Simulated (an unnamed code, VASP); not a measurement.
**SbAs in VASP and in the unnamed code**

```xyz
2
Lattice="4.0150 0.0000 0.0000 -2.0075 3.4771 0.0000 0.0000 0.0000 28.0000" Properties=species:S:1:pos:R:3 pbc="T T T"
As    0.0000    2.3181   14.4885
Sb    2.0075    1.1590   13.5115
```

Alike in both runs: task single point; functional PBE; dispersion D3(BJ); k mesh 9 × 9 × 1; occupations gaussian, width 0.02 eV; no spin polarisation.

|  | VASP | unnamed code |
| --- | --- | --- |
| version | VASP 6.6.1 | unnamed code |
| potentials or method | VASP PAW PBE potentials, release 64 (As, Sb) | scalar-relativistic, plane waves, PAW |
| plane-wave cutoff (eV) | 400 | 420 |
| valence electrons in the cell | 10 | 30 |

The unnamed code gave:

| Property | Result |
| --- | --- |
| rms of the force components (eV/Å) | 1.953 |
| work function, face that differs most (eV) | 4.64 |

What did VASP give for the same quantities?

rms of the force components (eV/Å): 1.862; work function, face that differs most (eV): 4.58.

Atom by atom the forces differ by 0.092 eV/Å (rms over components). VASP's potentials hold 10 valence electrons a cell and the unnamed code's 30, so a difference there can come from the potentials and not from the codes.

Neither program's run includes spin-orbit coupling.

How long it took:

|  | VASP | unnamed code |
| --- | --- | --- |
| wall time | not given | 7.6 s |
| run on | 1 core | 1 thread |
| processor | Intel Xeon (Emerald Rapids) | Intel Xeon Platinum 8375C (Ice Lake) |
| launch command | `mpirun -np 1 vasp_std > vasp.out` | `dft run input.yaml --threads 1 --pin off --max-ram 3072MiB --backend cpu --events-out ev --progress --plain --runs-dir out` |

Each time is that of a single run on a host shared with other jobs, which can slow it. A run may also have computed things that aren't shown. The unnamed code was a development build. These times show the scale of the cost.
